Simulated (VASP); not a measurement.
**Bi: single point with LDA**

Bi:

```
CELL_PARAMETERS angstrom
4.72898 0.00000 0.00000
2.55449 3.97968 0.00000
2.55449 1.39577 3.72688
ATOMIC_POSITIONS crystal
Bi 0.23400 0.23400 0.23400
Bi 0.76600 0.76600 0.76600
```

- Program: VASP 6.6.1
- Task: single point
- Functional: LDA
- Potentials or basis: VASP PAW LDA potentials, release 64 (Bi_d)
- Cutoff: 500 eV
- k mesh: 11 × 11 × 11
- Occupations: fermi-dirac, width 0.1 eV
- Spin: no spin polarisation

- Pressure: -1.4 GPa
- Largest force: 0.097 eV/Å
- Band gap on the k mesh: zero (bands 15 and 16 overlap by 0.06 eV)

Forces on the atoms (eV/Å):
```
Bi   0.081  0.044  0.031
Bi  -0.081 -0.044 -0.031
```

Levels at points of the mesh, in eV from the Fermi level:
```csv
k point,band 11,band 12,band 13,band 14,band 15,band 16,band 17,band 18,band 19,band 20
"(0.00, 0.00, 0.00)",-13.18,-7.52,-1.53,-1.28,-1.28,2.44,2.90,2.90,5.62,5.76
```

Run time: 120 s on 1 thread of Intel(R) Xeon(R) Processor (Emerald Rapids) (shared host), peak memory 0.28 GiB.

Caveat: spin-orbit coupling is left out, which moves the levels of the heavy elements.
